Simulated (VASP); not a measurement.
Here is a VASP 6.6.1 calculation.

INCAR

```
  GGA = PE
  ISMEAR = 0
  SIGMA = 0.03
  LWAVE = False
  LCHARG = False
  ISIF = 2
  ISYM = 0
  PREC = Accurate
  LASPH = True
  LREAL = False
  ALGO = Normal
  EDIFF = 1E-7
  NELM = 120
  GGA_COMPAT = False
  ENCUT = 640
  EFERMI = MIDGAP
  NSIM = 4
```

KPOINTS

```
k-points
0
Gamma
  1 1 1
```

Contents of POSCAR:

```
Be2C
1.0
    0.0000000000      4.3300000000      4.3300000000
    4.3300000000      0.0000000000      4.3300000000
    4.3300000000      4.3300000000      0.0000000000
C Be
8 16
Direct
   -0.0096840000      0.0080750000     -0.0036530000
   -0.0009180000      0.0030260000      0.4963980000
   -0.0040190000      0.5110610000      0.0014460000
   -0.0030520000      0.5014430000      0.4960890000
    0.4929400000     -0.0042990000      0.0117950000
    0.5008090000      0.0023210000      0.4874020000
    0.5037490000      0.4989510000      0.0017700000
    0.4974690000      0.5001270000      0.4988280000
    0.3758960000      0.3789660000      0.3630090000
    0.3669200000      0.3808710000      0.8786040000
    0.3738590000      0.8659250000      0.3852770000
    0.3712270000      0.8822080000      0.8764930000
    0.8716240000      0.3765600000      0.3803450000
    0.8804770000      0.3845560000      0.8747620000
    0.8835100000      0.8661250000      0.3768500000
    0.8726830000      0.8718810000      0.8827340000
    0.1116520000      0.1211600000      0.1335220000
    0.1231400000      0.1312460000      0.6299360000
    0.1240450000      0.6289970000      0.1192140000
    0.1269790000      0.6171660000      0.6263050000
    0.6297120000      0.1190970000      0.1317450000
    0.6257040000      0.1307110000      0.6164790000
    0.6319970000      0.6256110000      0.1289370000
    0.6291810000      0.6167470000      0.6281970000
```

Potentials or basis: VASP PAW PBE potentials, release 64 (C, Be).

Launch:

```bash
$ cat potpaw_PBE.64/C/POTCAR potpaw_PBE.64/Be/POTCAR > POTCAR
$ mpirun -np 8 vasp_std > vasp.out
```

Task: Predict the largest force.

Result: 1.140 eV/Å.

Task: Predict the pressure.

Result: 12.1 GPa.

Forces in eV/Å, atoms in the order of the input:
```
C   -0.264  0.272  0.680
C   -0.047 -0.318 -0.459
C   -0.610 -0.365  0.295
C    0.446  0.484  0.069
C   -0.494 -0.688 -0.090
C    0.772  0.518 -0.127
C    0.043 -0.561  0.297
C    0.227  0.181 -0.649
Be  -0.201  0.437 -0.037
Be  -0.462  0.904 -0.011
Be   0.160 -0.623  0.704
Be  -0.266  0.701  0.041
Be  -0.503  0.335 -0.062
Be  -0.172 -0.438 -0.990
Be   0.606 -0.274 -0.204
Be   0.110 -0.674  0.099
Be   0.071  1.010  0.524
Be  -0.688 -0.021 -0.194
Be   0.153  0.419  0.219
Be   0.342 -0.042  0.492
Be   0.119 -0.678 -0.011
Be   0.018  0.535 -0.442
Be   0.338 -0.852 -0.319
Be   0.301 -0.263  0.176
```

Caveat: the k points lie up to 1.26 Å⁻¹ apart; the cell differs from its parent crystal (atoms moved at random); forces of over 1 eV/Å act on the atoms, so gaps and moduli don't describe the material at rest.

Timing: the PBE single point behind this (24 atoms in its input) took 5.7 s (wall time) on 8 MPI ranks of AMD EPYC 7R43 (Zen 3). The host was shared with other jobs, which can slow a run.
